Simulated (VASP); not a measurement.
# NiO (Fm-3m) in VASP: settings compared

Aim: see how the results for NiO move with the level of theory and the settings. Levels: PBEsol, PBE+U, r2SCAN+U. Tasks: elastic constants, single point, relaxation of cell and atoms.

Everything below comes from runs of VASP 6.6.1. Logs are shortened: lines on timing, memory, paths and dates and some standing lists are left out, and cuts for length are marked.

## 1. The cell of the first run

It takes space group Fm-3m (No. 225, cubic). Conventional cell: a = 4.172 Å, b = 4.172 Å, c = 4.172 Å, α = 90.00°, β = 90.00°, γ = 90.00°. Within 2.8 Å of Ni (site symmetry m-3m) lie 6 O at 2.09 Å. O (site symmetry m-3m) has 6 Ni at 2.09 Å within 2.8 Å.

## 2. Elastic constants, PBEsol, collinear spin, ferromagnetic start

Input file INCAR:

```
SYSTEM = NiO
  PREC = Accurate
  ENCUT = 600
  EDIFF = 1E-8
  ISMEAR = -1
  SIGMA = 0.05
  LREAL = .FALSE.
  LASPH = .TRUE.
  NELM = 150
  ALGO = Normal
  ISIF = 3
  LWAVE = .FALSE.
  LCHARG = .FALSE.
  ISPIN = 2
  MAGMOM = 1 0
  LORBIT = 11
  LMAXMIX = 4
  GGA = PS
  NBANDS = 19
  IBRION = 6
  NFREE = 2
  POTIM = 0.015
  NSW = 1
```

Input file KPOINTS:

```
Automatic mesh
0
G
  9 9 9
  0 0 0
```

Input file POSCAR:

```
NiO
1.0
    0.0000000000      2.0859016414      2.0859016414
    2.0859016414      0.0000000000      2.0859016414
    2.0859016414      2.0859016414      0.0000000000
Ni O
1 1
Direct
    0.0000000000      0.0000000000      0.0000000000
    0.5000000000      0.5000000000      0.5000000000
```

Potentials or basis: VASP PAW PBE potentials, release 64 (Ni, O).

On the command line:

```
$ cat potpaw_PBE.64/Ni/POTCAR potpaw_PBE.64/O/POTCAR > POTCAR
$ mpirun -np 1 vasp_std > vasp.out
```

OUTCAR:

```text
SYSTEM = NiO
   PREC = Accurate
   ENCUT = 600
   EDIFF = 1E-8
   ISMEAR = -1
   LREAL = .FALSE.
   LASPH = .TRUE.
   NELM = 150
   ISIF = 3
   ISPIN = 2
   LORBIT = 11
   GGA = PS
   IBRION = 6
   NFREE = 2
   POTIM = 0.015
   NSW = 1

 ion  position               nearest neighbor table
   1  0.000  0.000  0.000-   2 2.09   2 2.09   2 2.09   2 2.09   2 2.09   2 2.09
   2  0.500  0.500  0.500-   1 2.09   1 2.09   1 2.09   1 2.09   1 2.09   1 2.09

  LATTYP: Found a face centered cubic cell.
 ALAT       =     4.1718032828

  Lattice vectors:

 A1 = (   0.0000000000,   2.0859016414,   2.0859016414)
 A2 = (   2.0859016414,   0.0000000000,   2.0859016414)
 A3 = (   2.0859016414,   2.0859016414,   0.0000000000)

Analysis of symmetry for initial positions (statically):
=====================================================================
 Subroutine PRICEL returns:
 Original cell was already a primitive cell.

 Routine SETGRP: Setting up the symmetry group for a
 face centered cubic supercell.

 Subroutine GETGRP returns: Found 48 space group operations
 (whereof 48 operations were pure point group operations)
 out of a pool of 48 trial point group operations.

The static configuration has the point symmetry O_h .

Analysis of symmetry for dynamics (positions and initial velocities):
=====================================================================
 Subroutine PRICEL returns:
 Original cell was already a primitive cell.

 Routine SETGRP: Setting up the symmetry group for a
 face centered cubic supercell.

 Subroutine GETGRP returns: Found 48 space group operations
 (whereof 48 operations were pure point group operations)
 out of a pool of 48 trial point group operations.

The dynamic configuration has the point symmetry O_h .

Analysis of structural, dynamic, and magnetic symmetry:
=====================================================================
 Subroutine PRICEL returns:
 Original cell was already a primitive cell.

[... 884 lines left out ...]
 [... further k-points ...]

 spin component 2

 k-point     1 :       0.0000    0.0000    0.0000
  band No.  band energies     occupation
      1     -12.4113      1.00000
      2       4.9295      1.00000
      3       4.9321      1.00000
      4       4.9321      1.00000
      5       6.0719      1.00000
      6       6.0757      1.00000
[... 548 lines left out ...]
  FREE ENERGIE OF THE ION-ELECTRON SYSTEM (eV)
  ---------------------------------------------------
  free  energy   TOTEN  =       -12.3855919458 eV

  energy  without entropy=      -12.3710235462  energy(sigma->0) =      -12.37830775

 INTERNAL STRAIN TENSORS FROM STRAINED CELLS
 ============================================

 INTERNAL STRAIN TENSOR FOR ION    1 for displacements in x,y,z  (eV/Angst):
          X           Y           Z          XY          YZ          ZX
  --------------------------------------------------------------------------------
  x     0.00000    -0.00000     0.00000     0.00000     0.00000     0.00000
  y    -0.00000     0.00000    -0.00000     0.00000    -0.00000     0.00000
  z     0.00000     0.00000    -0.00000    -0.00000    -0.00000     0.00000

 INTERNAL STRAIN TENSORS FROM DISPLACED ATOMS
 ============================================

 INTERNAL STRAIN TENSOR FOR ION    1 for displacements in x,y,z  (eV/Angst):
          X           Y           Z          XY          YZ          ZX
  --------------------------------------------------------------------------------
  x     0.00000     0.00000     0.00000     0.00000     0.00000     0.00000
  y     0.00000     0.00000     0.00000     0.00000     0.00000     0.00000
  z     0.00000     0.00000     0.00000     0.00000     0.00000     0.00000

 INTERNAL STRAIN TENSOR FOR ION    2 for displacements in x,y,z  (eV/Angst):
          X           Y           Z          XY          YZ          ZX
  --------------------------------------------------------------------------------
  x     0.00000     0.00000     0.00000     0.00000     0.00000     0.00000
  y     0.00000     0.00000     0.00000     0.00000     0.00000     0.00000
  z     0.00000     0.00000     0.00000     0.00000     0.00000     0.00000

 Eigenvectors and eigenvalues of the dynamical matrix
 ----------------------------------------------------

   1 f  =    8.611413 THz    54.107105 2PiTHz  287.245828 cm-1    35.613928 meV
             X         Y         Z           dx          dy          dz
      0.000000  0.000000  0.000000     0.000000    0.462820    0.000000
      2.085902  2.085902  2.085902     0.000000   -0.886452    0.000000
[... 21 lines left out ...]
   6 f/i=    0.000168 THz     0.001054 2PiTHz    0.005597 cm-1     0.000694 meV
             X         Y         Z           dx          dy          dz
      0.000000  0.000000  0.000000     0.000000    0.000000    0.886452
      2.085902  2.085902  2.085902     0.000000    0.000000    0.462820

--------------------------------------------------------------------------------------------------------

 ELASTIC MODULI CONTR FROM IONIC RELAXATION (kBar)
 Direction    XX          YY          ZZ          XY          YZ          ZX
 --------------------------------------------------------------------------------
 XX           0.0000      0.0000      0.0000      0.0000      0.0000      0.0000
 YY           0.0000      0.0000      0.0000      0.0000      0.0000      0.0000
 ZZ           0.0000      0.0000      0.0000      0.0000      0.0000      0.0000
 XY           0.0000      0.0000      0.0000      0.0000      0.0000      0.0000
 YZ           0.0000      0.0000      0.0000      0.0000      0.0000      0.0000
 ZX           0.0000      0.0000      0.0000      0.0000      0.0000      0.0000
 --------------------------------------------------------------------------------

 TOTAL ELASTIC MODULI (kBar)
 Direction    XX          YY          ZZ          XY          YZ          ZX
 --------------------------------------------------------------------------------
 XX        1910.4131   1370.6196   1370.6196      0.0000     -0.0000      0.0000
 YY        1370.6196   1910.4131   1370.6196     -0.0000      0.0000      0.0000
 ZZ        1370.6196   1370.6196   1910.4131      0.0000     -0.0000      0.0000
 XY           0.0000     -0.0000      0.0000    512.5965     -0.0000      0.0000
 YZ          -0.0000      0.0000     -0.0000     -0.0000    512.5965      0.0000
 ZX           0.0000      0.0000      0.0000      0.0000      0.0000    512.5965
 --------------------------------------------------------------------------------

 total charge

# of ion       s       p       d       tot
------------------------------------------
    1        0.333   0.404   8.309   9.046
    2        1.556   3.367   0.000   4.923
--------------------------------------------------
tot          1.889   3.771   8.309  13.969

 magnetization (x)

# of ion       s       p       d       tot
------------------------------------------
    1        0.010   0.012   0.941   0.963
    2        0.020   0.131   0.000   0.151
--------------------------------------------------
tot          0.030   0.143   0.941   1.115
```

OSZICAR:

```text
N       E                     dE             d eps       ncg     rms          rms(c)
DAV:   1     0.912876796015E+02    0.91288E+02   -0.76197E+03  2836   0.116E+03
DAV:   2    -0.854475190608E+01   -0.99832E+02   -0.86519E+02  2771   0.253E+02
DAV:   3    -0.144840762716E+02   -0.59393E+01   -0.56547E+01  3044   0.613E+01
[... 244 lines left out ...]
DAV:   5    -0.123855924396E+02   -0.24514E-05   -0.71345E-06  6955   0.319E-02    0.980E-03
DAV:   6    -0.123855918758E+02    0.56381E-06   -0.67207E-07  7959   0.133E-02    0.567E-03
DAV:   7    -0.123855919200E+02   -0.44154E-07   -0.42490E-07  7696   0.919E-03    0.154E-03
DAV:   8    -0.123855919478E+02   -0.27803E-07   -0.70101E-08  6196   0.236E-03    0.665E-04
DAV:   9    -0.123855919458E+02    0.20007E-08   -0.30400E-09  3161   0.455E-04
  17 F= -.12385592E+02 E0= -.12378308E+02  d E =-.145684E-01  mag=     1.1423
```

stdout:

```text
POSCAR found type information on POSCAR NiO
 POSCAR found :  2 types and       2 ions
 scaLAPACK will be used
 -----------------------------------------------------------------------------
|                                                                             |
|                                                                             |
|     You enforced a specific xc type in the INCAR file but a different       |
|     I HOPE YOU KNOW WHAT YOU ARE DOING!                                     |
[... 32 lines left out ...]
 Finite differences progress:
 bond charge predicted
 Finite differences progress:
 bond charge predicted
 Finite differences progress:
 bond charge predicted
 Finite differences progress:
 bond charge predicted
 Finite differences progress:
 bond charge predicted
 Finite differences progress:
 bond charge predicted
 Finite differences progress:
```

Wall time 15 min (1 thread of AMD EPYC 9R45 (Zen 5), shared host); peak memory 0.32 GiB.

What came out:

```
Net moment                                              : 1.14 μB per cell
Site moments                                            : Ni +0.96; O +0.15 μB
Valence electrons inside the program's atomic spheres   : Ni 9.05; O 4.92
Elastic constants C11, C12, C44                         : 182, 128, 51 GPa
Voigt bulk modulus                                      : 146 GPa
Highest phonon frequency at Γ, LO-TO splitting left out : 287 cm⁻¹
```

Phonon frequencies in cm⁻¹ (negative: imaginary):
| q point | frequencies |
| --- | --- |
| (0.000, 0.000, 0.000) | 0 0 0 287 287 287 |

Elastic tensor in Voigt notation (GPa, in the Cartesian axes of the cell as first typed):
```
182 128 128   0   0   0
128 182 128   0   0   0
128 128 182   0   0   0
  0   0   0  51   0   0
  0   0   0   0  51   0
  0   0   0   0   0  51
```

Clamped-ion elastic tensor (GPa):
```
182 128 128   0   0   0
128 182 128   0   0   0
128 128 182   0   0   0
  0   0   0  51   0   0
  0   0   0   0  51   0
  0   0   0   0   0  51
```

Note on the elastic constants: the cell is under a tension of 9.2 GPa (a pressure of −9.2 GPa), the mean of the first three numbers on the first "in kB" line of OUTCAR. By the convention of its IBRION = 6 tables, VASP leaves the pressure out of the nine constants of the upper-left block (C11, C12, …, C33). The slopes of stress against strain, which give the moduli and decide stability, include it. So 9.2 GPa was taken from those nine, and the others, such as C44, are unchanged. That makes C11 182 GPa in place of 191, and the Voigt bulk modulus 146 GPa in place of 155. The table in the OUTCAR excerpt is as VASP printed it.

Caveat: the cell is under stress, which shifts elastic constants; the PAW data sets were made with another functional, which shifts forces and pressure a little; a cell with one magnetic atom can't hold antiferromagnetic order, which such compounds often take.

## 3. Single point, PBE+U, collinear spin, ferromagnetic start

This run uses another cell than the first one, of 9.71 Å³/atom.

Input file INCAR:

```
  PREC = Accurate
  ENCUT = 520
  EDIFF = 1E-7
  ISMEAR = -1
  SIGMA = 0.05
  LREAL = False
  LASPH = True
  NELM = 150
  ALGO = Normal
  ISIF = 2
  LWAVE = False
  LCHARG = True
  ISPIN = 2
  MAGMOM = 1 0
  LORBIT = 11
  LMAXMIX = 4
  LDAU = True
  LDAUTYPE = 2
  LDAUL = 2 -1
  LDAUU = 6 0
  LDAUJ = 0 0
  LDAUPRINT = 1
  GGA = PE
  LELF = True
  LVHAR = True
  NBANDS = 19
```

Input file KPOINTS:

```
Automatic mesh
0
Gamma
  11 11 11
```

Input file POSCAR:

```
NiO
1.0
    0.0000000000      2.1330667843      2.1330667843
    2.1330667843      0.0000000000      2.1330667843
    2.1330667843      2.1330667843      0.0000000000
Ni O
1 1
Direct
    0.0000000000      0.0000000000      0.0000000000
    0.5000000000      0.5000000000      0.5000000000
```

Potentials or basis: VASP PAW PBE potentials, release 64 (Ni, O).

On the command line:

```
$ cat potpaw_PBE.64/Ni/POTCAR potpaw_PBE.64/O/POTCAR > POTCAR
$ mpirun -np 1 vasp_std > vasp.out
```

It took 55 s on 1 thread of Intel Xeon 8259CL, shared host; peak memory 0.17 GiB.

The run converged. Its results:

```
Free energy                                           : -10.1708 eV
Pressure                                              : -7.9 GPa
Band gap on the k mesh                                : 2.36 eV (least direct gap 3.05 eV)
Net moment                                            : 2.00 μB per cell
Site moments                                          : Ni +1.82; O +0.17 μB
Valence electrons inside the program's atomic spheres : Ni 8.88; O 5.00
```

Levels at points of the mesh, in eV from the valence-band top:
Spin up:
| k point | band 7 | band 8 | band 9 | band 10 | band 11 | band 12 |
| --- | --- | --- | --- | --- | --- | --- |
| (0.00, 0.00, 0.00) | -1.20 | -1.20 | -1.20 | 2.36 | 17.64 | 17.64 |
Spin down:
| k point | band 4 | band 5 | band 6 | band 7 | band 8 | band 9 | band 10 | band 11 |
| --- | --- | --- | --- | --- | --- | --- | --- | --- |
| (0.00, 0.00, 0.00) | -3.84 | -0.86 | -0.86 | -0.86 | 2.54 | 2.54 | 2.71 | 17.89 |

Eigenvalues of the final occupation matrices:
```
    site  spin  trace               eigenvalues
site 1 d     1   5.00  0.98 0.98 0.98 1.03 1.03
site 1 d     2   3.20  0.13 0.13 0.98 0.98 0.98
```

Caveat: the cell stands under tension; an odd mesh through Γ misses points on the zone boundary, where band edges can lie; a cell with one magnetic atom can't hold antiferromagnetic order, which such compounds often take.

## 4. Single point, r2SCAN+U, collinear spin, ferromagnetic start

This run uses another cell than the first one, of 9.41 Å³/atom.

Input file POSCAR:

```
NiO
1.0
    0.0000000000      2.1113610877      2.1113610877
    2.1113610877      0.0000000000      2.1113610877
    2.1113610877      2.1113610877      0.0000000000
Ni O
1 1
Direct
    0.0000000000      0.0000000000      0.0000000000
    0.5000000000      0.5000000000      0.5000000000
```

Input file INCAR.step1:

```
SYSTEM = NiO
ALGO = Normal
EDIFF = 1E-4
ENCUT = 520
GGA = PE
ISMEAR = -1
ISPIN = 2
LASPH = .True.
LCHARG = .False.
LDAU = .True.
LDAUJ = 0 0
LDAUL = 2 -1
LDAUTYPE = 2
LDAUU = 6 0
LMAXMIX = 4
LREAL = .False.
LWAVE = .True.
MAGMOM = 1 0
NBANDS = 19
NELM = 150
PREC = Accurate
SIGMA = 0.05
```

Input file INCAR.step2:

```
SYSTEM = NiO
ALGO = Normal
EDIFF = 1E-7
ENCUT = 520
ISIF = 2
ISMEAR = -1
ISPIN = 2
ISTART = 1
LASPH = .True.
LCHARG = .False.
LDAU = .True.
LDAUJ = 0 0
LDAUL = 2 -1
LDAUPRINT = 1
LDAUTYPE = 2
LDAUU = 6 0
LMAXMIX = 4
LMIXTAU = .True.
LORBIT = 11
LREAL = .False.
LWAVE = .False.
MAGMOM = 1 0
METAGGA = R2SCAN
NBANDS = 19
NELM = 150
PREC = Accurate
SIGMA = 0.05
```

Input file KPOINTS:

```
k-points
0
Gamma
  11 11 11
  0 0 0
```

On the command line:

```
$ cat potpaw_PBE.64/Ni/POTCAR potpaw_PBE.64/O/POTCAR > POTCAR
$ cp INCAR.step1 INCAR
$ mpirun -np 1 vasp_std > vasp.out
$ cp INCAR.step2 INCAR
$ mpirun -np 1 vasp_std > vasp.out
```

Run time: 2.9 min. Hardware: 1 thread of Intel Xeon 8259CL, shared host; peak memory 0.18 GiB.

Results (log left out):

```yaml
Free_energy: -19.0696 eV
Pressure: -8.3 GPa
Band_gap_on_the_k_mesh: 3.19 eV (least direct gap 4.05 eV)
Net_moment: 2.00 μB per cell
Site_moments: Ni +1.88; O +0.13 μB
Valence_electrons_inside_the_program's_atomic_spheres: Ni 8.90; O 5.06
```

Levels at points of the mesh, in eV from the valence-band top:
Spin up:
```
           k point  band 6  band 7  band 8  band 9  band 10  band 11  band 12  band 13
(0.00, 0.00, 0.00)   -5.09   -1.21   -1.21   -1.21     3.19    18.57    18.57    18.57
```
Spin down:
| k point | band 3 | band 4 | band 5 | band 6 | band 7 | band 8 | band 9 | band 10 | band 11 | band 12 |
| --- | --- | --- | --- | --- | --- | --- | --- | --- | --- | --- |
| (0.00, 0.00, 0.00) | -4.14 | -4.14 | -0.86 | -0.86 | -0.86 | 3.66 | 4.06 | 4.07 | 18.94 | 18.94 |

Eigenvalues of the final occupation matrices:
| site | spin | trace | eigenvalues |
| --- | --- | --- | --- |
| site 1 d | 1 | 5.02 | 0.98 0.98 0.98 1.03 1.03 |
| site 1 d | 2 | 3.17 | 0.11 0.11 0.98 0.98 0.98 |

Caveat: the cell stands under tension; the PAW data sets were made with another functional, which shifts forces and pressure a little; an odd mesh through Γ misses points on the zone boundary, where band edges can lie; a cell with one magnetic atom can't hold antiferromagnetic order, which such compounds often take.

[end of part 1 of 2]
